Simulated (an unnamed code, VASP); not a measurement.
One calculation of Ca, two programs

```
Ca
1.0
    -2.23382    2.23382    2.23382
     2.23382   -2.23382    2.23382
     2.23382    2.23382   -2.23382
Ca
1
Direct
  0.00000 0.00000 0.00000
```

Alike in both runs: task single point; functional r2SCAN; k mesh 14 × 14 × 14; occupations gaussian, width 0.1 eV; no spin polarisation.

|  | VASP | unnamed code |
| --- | --- | --- |
| version | VASP 6.6.1 | unnamed code |
| potentials or method | VASP PAW PBE potentials, release 64 (Ca_sv) | scalar-relativistic, plane waves, PAW |
| plane-wave cutoff (eV) | 520 | 500 |
| valence electrons in the cell | 10 | 10 |

|  | VASP | unnamed code | unnamed code less VASP |
| --- | --- | --- | --- |
| gap on the k mesh at the Fermi level (eV) | none | none | - |
| pressure (GPa) | -0.4 | -0.5 | -0.04 |

VASP's potentials were made for PBE, not for r2SCAN. A gap of «none» marks a metal or a gap that the smearing closes.

Run times:

|  | VASP | unnamed code |
| --- | --- | --- |
| wall time | not given | 5.9 s |
| run on | 1 core | 1 thread |
| processor | virtual AMD Turin | not recorded |
| launch command | `mpirun -np 1 vasp_std > vasp.out` | `dft run input.yaml --threads 1 --pin off --max-ram 2560MiB --backend cpu --events-out ev --progress --plain --runs-dir out` |

Each time is that of a single run on a shared host, so it is rough. A time includes anything else that the run computed. The unnamed code was a development build. These times show the scale of the cost.
